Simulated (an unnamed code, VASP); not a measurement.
**In: VASP beside the unnamed code**

```
In
1.0
     3.38491   -0.00031    0.18035
    -1.69272    2.93892    0.16988
     0.89290    1.56291   16.72042
In
6
Direct
  0.92800 0.41437 0.33337
  0.73914 0.57885 0.83454
  0.43776 0.26066 0.16525
  0.57412 0.07192 0.66665
  0.90850 0.09839 0.99992
  0.07915 0.90914 0.50027
```

Change from the starting cell: cell x2, atoms moved at random (sigma 0.1 Å) and cell strained at random (1.5 %), then relaxed without symmetry.

Alike in both runs: functional PBE; k mesh 6 × 6 × 2; occupations gaussian, width 0.2 eV; no spin polarisation.

The unnamed code relaxed the structure, and its values are those at the end. VASP's run is a single point on that final structure, the one shown.

|  | VASP | unnamed code |
| --- | --- | --- |
| version | VASP 6.6.1 | unnamed code |
| potentials or method | VASP PAW PBE potentials, release 64 (In_d) | scalar-relativistic, plane waves, PAW |
| plane-wave cutoff (eV) | 520 | 420 |
| valence electrons in the cell | 78 | 78 |

|  | VASP | unnamed code | unnamed code less VASP |
| --- | --- | --- | --- |
| gap on the k mesh at the Fermi level (eV) | none | none | - |
| pressure (GPa) | -0.1 | -0.1 | 0.00 |
| rms of the force components (eV/Å) | 0.005 | 0.005 | 0.0000 |

A gap of «none» marks a metal or a gap that the smearing closes.

The k mesh is coarse, so the values compare programs but aren't converged.

How long it took:

- unnamed code: 202 s of wall time on 1 thread of an Intel Xeon 6975P-C (Granite Rapids), started by `dft run input.yaml --threads 1 --pin off --max-ram 3072MiB --backend cpu --events-out ev --progress --plain --runs-dir out`.

Each run was timed once on a host shared with other jobs, which can slow it. The unnamed code's time covers its whole relaxation, of 17 steps. The unnamed code was a development build.
